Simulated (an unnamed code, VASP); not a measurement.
One calculation of Cs, two programs

```xyz
2
Lattice="5.4306 0.0000 0.0000 -2.7153 4.7030 0.0000 0.0000 0.0000 8.9405" Properties=species:S:1:pos:R:3 pbc="T T T"
Cs    0.0000    3.1353    2.2351
Cs    2.7153    1.5677    6.7054
```

Alike in both runs: task single point; functional r2SCAN; k mesh 8 × 8 × 4; occupations fermi-dirac, width 0.1 eV; no spin polarisation.

|  | VASP | unnamed code |
| --- | --- | --- |
| version | VASP 6.6.1 | unnamed code |
| potentials or method | VASP PAW PBE potentials, release 64 (Cs_sv) | plane waves (500 eV) with PAW, scalar-relativistic |
| plane-wave cutoff (eV) | 520 | 500 |
| valence electrons in the cell | 18 | 18 |

```csv
,VASP,unnamed code,unnamed code less VASP
pressure (GPa),0.2,0.2,0.00
```

VASP's potentials were made for PBE, not for r2SCAN.

Neither program's run includes spin-orbit coupling.

Cost of the runs:

- unnamed code: 21 s of wall time on 1 thread of an Intel Xeon Platinum 8259CL (Skylake/Cascade Lake), started by `dft run input.yaml --threads 1 --pin off --max-ram 3584MiB --backend cpu --events-out ev --progress --plain --runs-dir out`.

Each time is that of a single run on a host shared with other jobs, which can slow it. A time includes anything else that the run computed. The unnamed code was a development build. These times show the scale of the cost.
